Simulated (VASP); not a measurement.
Ag: single point with PBE

Crystal: Ag.

```xyz
1
Lattice="0.0000 2.0125 2.0431 2.0125 0.0000 2.0431 2.0125 2.0125 0.0000" Properties=species:S:1:pos:R:3 pbc="T T T"
Ag    0.0000    0.0000    0.0000
```

This cell differs from its parent crystal: strain -0.015 along x and y, +0.000 along z.

```yaml
Program: VASP 6.6.1
Task: single point
Functional: PBE
Potentials_or_basis: VASP PAW PBE potentials, release 64 (Ag)
Cutoff: 520 eV
k_mesh: 20 × 20 × 20
Occupations: gaussian, width 0.15 eV
Spin: no spin polarisation
Dipole_correction: no
Further_INCAR_settings: ALGO = Normal; EDIFF = 1e-06; NBANDS = 12
```

- Pressure: 8.3 GPa
- Band gap on the k mesh: zero (an odd number of electrons rules out a gap without spin polarisation)

Stress tensor (GPa, compression positive):
```
8.58 0.00 0.00
0.00 8.58 0.00
0.00 0.00 7.86
```

Levels at points of the mesh, in eV from the Fermi level:
| k point | band 3 | band 4 | band 5 | band 6 | band 7 | band 8 | band 9 | band 10 |
| --- | --- | --- | --- | --- | --- | --- | --- | --- |
| (0.00, 0.00, 0.00) | -4.90 | -4.90 | -3.90 | -3.79 | 16.07 | 19.68 | 19.90 | 19.90 |
| (0.50, 0.00, 0.00) | -4.91 | -3.03 | -2.98 | -0.50 | 3.76 | 15.29 | 18.01 | 18.35 |
| (0.50, 0.50, 0.00) | -3.03 | -2.79 | -2.79 | 1.39 | 6.71 | 10.99 | 10.99 | 17.70 |
| (0.50, 0.00, 0.50) | -3.04 | -2.82 | -2.74 | 1.65 | 7.09 | 10.70 | 10.73 | 17.44 |

Wall time 60 s on 1 thread of Intel(R) Xeon(R) Platinum 8488C (Sapphire Rapids), with other jobs on the host, peak memory 0.24 GiB.

Caveat: the cell differs from its parent crystal (strain -0.015 along x and y, +0.000 along z); the cell stands under pressure.
